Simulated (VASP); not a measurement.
A run of VASP 6.6.1:

Contents of POSCAR:

```
AlN
1.0
    3.0971640999      0.0000000000      0.0000000000
   -1.5485820500      2.6822227902      0.0000000000
    0.0000000000      0.0000000000     10.0339471204
Al N
4 4
Direct
    0.0000000000      0.0000000000     -0.0012653835
    0.3333333333      0.6666666667      0.2498392703
    0.0000000000      0.0000000000      0.4987346165
    0.6666666667      0.3333333333      0.7498392703
    0.0000000000      0.0000000000      0.1882105659
    0.3333333333      0.6666666667      0.4382155474
    0.0000000000      0.0000000000      0.6882105659
    0.6666666667      0.3333333333      0.9382155474
```

The input INCAR.step1:

```
PREC = Accurate
ENCUT = 520
EDIFF = 1E-5
ISMEAR = 0
SIGMA = 0.01
LREAL = False
LASPH = True
NELM = 120
ALGO = Normal
ISIF = 2
LWAVE = True
LCHARG = False
GGA = PE
NBANDS = 26
GGA_COMPAT = False
```

Contents of INCAR.step2:

```
PREC = Accurate
ENCUT = 520
EDIFF = 1E-6
ISMEAR = 0
SIGMA = 0.01
LREAL = False
LASPH = True
NELM = 120
ALGO = Normal
ISIF = 2
LWAVE = False
LCHARG = False
GGA = PE
LHFCALC = True
AEXX = 0.25
PRECFOCK = Normal
ISTART = 1
NBANDS = 26
GGA_COMPAT = False
```

KPOINTS

```
regular mesh
0
Gamma
  6 6 2
```

Potentials or basis: VASP PAW PBE potentials, release 64 (Al, N).

The run is started by

```sh
$ cat potpaw_PBE.64/Al/POTCAR potpaw_PBE.64/N/POTCAR > POTCAR
$ cp INCAR.step1 INCAR
$ mpirun -np 1 vasp_std > vasp.out
$ cp INCAR.step2 INCAR
$ mpirun -np 1 vasp_std > vasp.out
```

Hardware: 1 thread of Intel(R) Xeon(R) Platinum 8488C (Sapphire Rapids), on a shared host.

Problem. How long does it take, and how much memory?

Solution. Wall time 47 min on 1 thread of Intel(R) Xeon(R) Platinum 8488C (Sapphire Rapids), on a shared host, peak memory 0.23 GiB. Counts: k points 14.
